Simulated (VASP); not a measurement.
# Ta (Im-3m) in VASP: single point with PBE

Aim: the single point of Ta with PBE.

All numbers are computed with VASP 6.6.1; they aren't measurements. Logs are shortened: lines on timing, memory, paths and dates and some standing lists are left out, and cuts for length are marked.

### Step 1. The cell of the first run

It takes space group Im-3m (No. 229, cubic). Conventional cell: a = 3.319 Å, b = 3.319 Å, c = 3.319 Å, α = 90.00°, β = 90.00°, γ = 90.00°. Ta (site symmetry m-3m) has 14 Ta at 2.87 to 3.32 Å within 3.8 Å.

### Step 2. Single point, PBE

INCAR reads:

```
PREC     = Accurate       # precision mode
ENCUT    = 500            # plane-wave cutoff, eV
EDIFF    = 1E-6           # SCF threshold, eV
ISMEAR   = 0              # smearing method
SIGMA    = 0.1            # smearing width, eV
LREAL    = False          # projectors in reciprocal space
LASPH    = True           # aspherical terms in the spheres
NELM     = 120            # most SCF steps
ALGO     = Normal         # electronic algorithm
ISIF     = 2              # what is computed and relaxed
LWAVE    = False          # write WAVECAR
LCHARG   = False          # write CHGCAR
GGA      = PE             # functional
NBANDS   = 12             # bands
GGA_COMPAT= False
```

KPOINTS reads:

```
regular mesh
0
Gamma
  18 18 18
```

POSCAR reads:

```
Ta
1.0
   -1.6594715847      1.6594715847      1.6594715847
    1.6594715847     -1.6594715847      1.6594715847
    1.6594715847      1.6594715847     -1.6594715847
Ta
1
Direct
    0.0000000000      0.0000000000      0.0000000000
```

Potentials or basis: VASP PAW PBE potentials, release 64 (Ta_pv).

On the command line:

```bash
cat potpaw_PBE.64/Ta_pv/POTCAR > POTCAR
mpirun -np 1 vasp_std > vasp.out
```

OUTCAR:

```text
PREC = Accurate
   ENCUT = 500
   EDIFF = 1E-6
   ISMEAR = 0
   LREAL = False
   LASPH = True
   NELM = 120
   ISIF = 2
   GGA = PE

 ion  position               nearest neighbor table
   1  0.000  0.000  0.000-

  LATTYP: Found a body centered cubic cell.
 ALAT       =     3.3189431694

  Lattice vectors:

 A1 = (  -1.6594715847,   1.6594715847,   1.6594715847)
 A2 = (   1.6594715847,  -1.6594715847,   1.6594715847)
 A3 = (   1.6594715847,   1.6594715847,  -1.6594715847)

Analysis of symmetry for initial positions (statically):
=====================================================================
 Subroutine PRICEL returns:
 Original cell was already a primitive cell.

 Routine SETGRP: Setting up the symmetry group for a
 body centered cubic supercell.

 Subroutine GETGRP returns: Found 48 space group operations
 (whereof 48 operations were pure point group operations)
 out of a pool of 48 trial point group operations.

The static configuration has the point symmetry O_h .

Analysis of symmetry for dynamics (positions and initial velocities):
=====================================================================
 Subroutine PRICEL returns:
 Original cell was already a primitive cell.

 Routine SETGRP: Setting up the symmetry group for a
 body centered cubic supercell.

 Subroutine GETGRP returns: Found 48 space group operations
 (whereof 48 operations were pure point group operations)
 out of a pool of 48 trial point group operations.

The dynamic configuration has the point symmetry O_h .

 Subroutine INISYM returns: Found 48 space group operations
 (whereof 48 operations are pure point group operations),
 and found     1 'primitive' translations

----------------------------------------------------------------------------------------

                                     Primitive cell

  volume of cell :      18.2797

  direct lattice vectors                    reciprocal lattice vectors
    -1.659471585  1.659471585  1.659471585     0.000000000  0.301300730  0.301300730
     1.659471585 -1.659471585  1.659471585     0.301300730  0.000000000  0.301300730
     1.659471585  1.659471585 -1.659471585     0.301300730  0.301300730  0.000000000

  length of vectors
     2.874289098  2.874289098  2.874289098     0.426103579  0.426103579  0.426103579

  position of ions in fractional coordinates (direct lattice)
     0.000000000  0.000000000  0.000000000

  ion indices of the primitive-cell ions
   primitive index   ion index
                 1           1

----------------------------------------------------------------------------------------

 KPOINTS: regular mesh

Automatic generation of k-mesh.
 Grid dimensions read from file:
 generate k-points for:   18   18   18

 Generating k-lattice:

  Cartesian coordinates                     Fractional coordinates (reciprocal lattice)
     0.000000000  0.016738929  0.016738929     0.055555556  0.000000000  0.000000000
     0.016738929  0.000000000  0.016738929     0.000000000  0.055555556  0.000000000
     0.016738929  0.016738929  0.000000000     0.000000000  0.000000000  0.055555556

  Length of vectors
     0.023672421  0.023672421  0.023672421

  Shift w.r.t. Gamma in fractional coordinates (k-lattice)
     0.000000000  0.000000000  0.000000000

 Subroutine IBZKPT returns following result:
 ===========================================

 Found    195 irreducible k-points:

 Following reciprocal coordinates:
            Coordinates               Weight
  0.000000  0.000000  0.000000      1.000000
  0.055556  0.000000  0.000000     12.000000
  0.111111  0.000000  0.000000     12.000000
  0.166667  0.000000  0.000000     12.000000
  0.222222  0.000000  0.000000     12.000000
  0.277778  0.000000  0.000000     12.000000
[... 16 lines left out ...]
  0.333333  0.111111  0.000000     48.000000
  0.388889  0.111111  0.000000     48.000000
 [... further k-points ...]
   k-points           NKPTS =    195   k-points in BZ     NKDIM =    195   number of bands    NBANDS=     12
   number of dos      NEDOS =    301   number of ions     NIONS =      1
   total plane-waves  NPLWV =  13824
   dimension x,y,z NGX =    24 NGY =   24 NGZ =   24
   dimension x,y,z NGXF=    48 NGYF=   48 NGZF=   48
   ions per type =               1
   NGX,Y,Z   is equivalent  to a cutoff of  13.88, 13.88, 13.88 a.u.
   NGXF,Y,Z  is equivalent  to a cutoff of  27.76, 27.76, 27.76 a.u.
 SYSTEM =  unknown system
   PREC   = accura    normal or accurate (medium, high low for compatibility)
   ISTART =      0    job   : 0-new  1-cont  2-samecut
   ICHARG =      2    charge: 1-file 2-atom 10-const
   ISPIN  =      1    spin polarized calculation?
   LNONCOLLINEAR =      F non collinear calculations
   LSORBIT =      F    spin-orbit coupling
   LASPH  =      T    aspherical Exc in radial PAW
   ENCUT  =  500.0 eV  36.75 Ry    6.06 a.u.   5.24  5.24  5.24*2*pi/ulx,y,z
   NELM   =    120;   NELMIN=  2; NELMDL= -5     # of ELM steps
   EDIFF  = 0.1E-05   stopping-criterion for ELM
   LREAL  =      F    real-space projection
   EDIFFG = 0.1E-04   stopping-criterion for IOM
   NSW    =      0    number of steps for IOM
   IBRION =     -1    ionic relax: 0-MD 1-quasi-New 2-CG
   NFREE  =      0    steps in history (QN), initial steepest desc. (CG)
   ISIF   =      2    stress and relaxation
   ISYM   =      2    0-nonsym 1-usesym 2-fastsym
   POTIM  = 0.5000    time-step for ionic-motion
   TEBEG  =    0.0;   TEEND  =   0.0 temperature during run
   PSTRESS=    0.0 pullay stress
   NELECT =      11.0000    total number of electrons
   NUPDOWN=      -1.0000    fix difference up-down
   EMIN   =  10.00;   EMAX   =-10.00  energy-range for DOS
   EFERMI =   0.00;   METHOD = LEGACY
   ISMEAR =     0;   SIGMA  =   0.10  broadening in eV -4-tet -1-fermi 0-gaus
   EFERMI_NEDOS =   21; number of points for ismear=-14 and -15
   IALGO  =     38    algorithm
   IMIX   =      4    mixing-type and parameters
     AMIX     =   0.40;   BMIX     =  1.00
     AMIX_MAG =   1.60;   BMIX_MAG =  1.00
  volume/ion in A,a.u.               =      18.28       123.36
  Fermi-wavevector in a.u.,A,eV,Ry     =   1.382131  2.611849 25.991024  1.910286
  Thomas-Fermi vector in A             =   2.506851
   LORBIT       =      0    0 simple, 1 ext, 2 COOP (PROOUT), +10 PAW based schemes
   GGA     = PE    functional components
   LHFCALC =     F    Hartree Fock is set to
   AEXX    =    0.0000 exact exchange contribution
   IVDW    =     0    specifies the selected vdW correction
   LEPSILON=     F    determine dielectric tensor
   LRPA    =     F    only Hartree local field effects (RPA)
 non-spin polarized calculation
 Gauss-broadening in eV      SIGMA  =   0.10
  energy-cutoff  :      500.00
  volume of cell :       18.28
 maximum number of plane-waves:       478
 NGX is ok and might be reduce to    24

 number of electron      11.0000001 magnetization

 Free energy of the ion-electron system (eV)
  ---------------------------------------------------
  ext. energy  EPLUGINS =         0.00000000
  ---------------------------------------------------
  free energy    TOTEN  =       -11.81619823 eV

  energy without entropy =      -11.81011115  energy(sigma->0) =      -11.81315469

 E-fermi :   5.3772     XC(G=0): -12.5426

 val. band max:        5.3564436184   @ k =   0.1111   0.1111   0.0000
 cond. band min:       5.3794503833   @ k =   0.3333   0.1667   0.0556
 fundamental gap:      0.0230067649
 Fermi energy:         5.3771975264

 k-point     1 :       0.0000    0.0000    0.0000
  band No.  band energies     occupation
      1     -27.7621      2.00000
      2     -27.7621      2.00000
      3     -27.7621      2.00000
      4      -2.4923      2.00000
      5       6.1022      0.00000
      6       6.1022      0.00000
      7       6.1022      0.00000
      8       9.3230      0.00000
      9       9.3230      0.00000
     10      20.0152      0.00000
     11      20.3081      0.00000
     12      20.3081      0.00000

 k-point     2 :       0.0556    0.0000    0.0000
  band No.  band energies     occupation
      1     -27.7987      2.00000
      2     -27.7734      2.00000
      3     -27.7623      2.00000
      4      -2.3563      2.00000
      5       6.0135      0.00000
      6       6.0773      0.00000
      7       6.2349      0.00000
      8       9.1776      0.00000
      9       9.3232      0.00000
     10      20.0154      0.00000
     11      20.4309      0.00000
     12      20.5468      0.00000

 k-point     3 :       0.1111    0.0000    0.0000
  band No.  band energies     occupation
      1     -27.9031      2.00000
      2     -27.8058      2.00000
      3     -27.7628      2.00000
      4      -1.9621      2.00000
      5       5.7692      0.00000
      6       5.9719      0.00000
      7       6.6289      0.00000
      8       8.8719      0.00000
      9       9.3312      0.00000
     10      20.0148      0.00000
     11      20.7384      0.00000
     12      21.2395      0.00000

 k-point     4 :       0.1667    0.0000    0.0000
  band No.  band energies     occupation
      1     -28.0597      2.00000
      2     -27.8551      2.00000
      3     -27.7637      2.00000
      4      -1.3529      2.00000
      5       5.4223      0.52318
      6       5.7351      0.00000
      7       7.2720      0.00000
      8       8.6591      0.00000
      9       9.3652      0.00000
     10      20.0141      0.00000
     11      20.9981      0.00000
     12      22.3265      0.00000

 k-point     5 :       0.2222    0.0000    0.0000
  band No.  band energies     occupation
      1     -28.2468      2.00000
      2     -27.9149      2.00000
      3     -27.7647      2.00000
      4      -0.6098      2.00000
      5       5.0337      2.00000
      6       5.4187      0.55695
      7       8.1420      0.00000
      8       8.6691      0.00000
      9       9.4448      0.00000
     10      20.0125      0.00000
     11      20.7853      0.00000
     12      22.4346      0.00000
[... 228 lines left out ...]
      1     -28.4659      2.00000
      2     -27.9883      2.00000
      3     -27.8111      2.00000
      4       0.4780      2.00000
      5       4.6265      2.00000
      6       4.9215      2.00000
      7       8.4894      0.00000
      8       9.7314      0.00000
      9       9.9181      0.00000
     10      19.9263      0.00000
     11      20.0744      0.00000
     12      21.5143      0.00000

 k-point    22 :       0.2778    0.1111    0.0000
  band No.  band energies     occupation
      1     -28.6155      2.00000
      2     -28.0587      2.00000
      3     -27.8143      2.00000
      4       1.0652      2.00000
      5       4.3306      2.00000
      6       4.9889      2.00000
      7       8.7558      0.00000
      8      10.0348      0.00000
      9      10.9415      0.00000
     10      18.7742      0.00000
     11      19.9948      0.00000
     12      20.2292      0.00000

 k-point    23 :       0.3333    0.1111    0.0000
  band No.  band energies     occupation
      1     -28.7343      2.00000
      2     -28.1166      2.00000
      3     -27.8164      2.00000
      4       1.3597      2.00000
      5       4.1165      2.00000
      6       5.4172      0.57158
      7       9.0040      0.00000
      8      10.1548      0.00000
      9      12.1408      0.00000
     10      17.6298      0.00000
     11      18.9842      0.00000
     12      20.0252      0.00000

 k-point    24 :       0.3889    0.1111    0.0000
  band No.  band energies     occupation
      1     -28.8105      2.00000
      2     -28.1544      2.00000
      3     -27.8177      2.00000
      4       1.4390      2.00000
      5       3.9849      2.00000
      6       5.9835      0.00000
      7       9.0689      0.00000
      8      10.3359      0.00000
      9      13.1221      0.00000
     10      16.6494      0.00000
     11      18.2631      0.00000
     12      20.0224      0.00000

 [... further k-points ...]

------------------------ aborting loop because EDIFF is reached ----------------------------------------

  FORCE on cell =-STRESS in cart. coord.  units (eV):
  Direction    XX          YY          ZZ          XY          YZ          ZX
  --------------------------------------------------------------------------------------
  -------------------------------------------------------------------------------------
  Total        0.0073669      0.0073669      0.0073669      0.0000000      0.0000000     -0.0000000
  in kB        0.6456909      0.6456909      0.6456909      0.0000000      0.0000000     -0.0000000
  external PRESSURE =       0.6456909 kB  Pullay stress =       0.0000000 kB

 VOLUME and BASIS-vectors are now :
 -----------------------------------------------------------------------------
  energy-cutoff  :      500.00
  volume of cell :       18.28
      direct lattice vectors                 reciprocal lattice vectors
    -1.659471585  1.659471585  1.659471585     0.000000000  0.301300730  0.301300730
     1.659471585 -1.659471585  1.659471585     0.301300730  0.000000000  0.301300730
     1.659471585  1.659471585 -1.659471585     0.301300730  0.301300730  0.000000000

 POSITION                                       TOTAL-FORCE (eV/Angst)
 -----------------------------------------------------------------------------------
      0.00000      0.00000      0.00000        -0.000000     -0.000000      0.000000
 -----------------------------------------------------------------------------------
    total drift:                                0.000000      0.000000     -0.000000

  FREE ENERGIE OF THE ION-ELECTRON SYSTEM (eV)
  ---------------------------------------------------
  free  energy   TOTEN  =       -11.8161982345 eV

  energy  without entropy=      -11.8101111487  energy(sigma->0) =      -11.81315469
```

It took 18 s on 1 thread of Intel Xeon 8481C, shared host; peak memory 0.17 GiB.

Results:

```
Free energy            : -11.8162 eV
Pressure               : 0.1 GPa
Band gap on the k mesh : zero (an odd number of electrons rules out a gap without spin polarisation)
```

Levels at points of the mesh, in eV from the Fermi level:
| k point | band 2 | band 3 | band 4 | band 5 | band 6 | band 7 | band 8 | band 9 |
| --- | --- | --- | --- | --- | --- | --- | --- | --- |
| (0.00, 0.00, 0.00) | -33.14 | -33.14 | -7.87 | 0.73 | 0.73 | 0.73 | 3.95 | 3.95 |
| (0.50, 0.00, 0.00) | -33.50 | -33.15 | -4.32 | -1.51 | 1.51 | 3.82 | 4.83 | 7.64 |
| (0.50, 0.50, 0.50) | -33.92 | -33.92 | -3.72 | -3.72 | 6.71 | 6.71 | 6.71 | 8.51 |

Caveat: spin-orbit coupling is left out, which moves the levels of the heavy elements.

The gap in the log of VASP goes by the Fermi energy; the results here count the filled bands.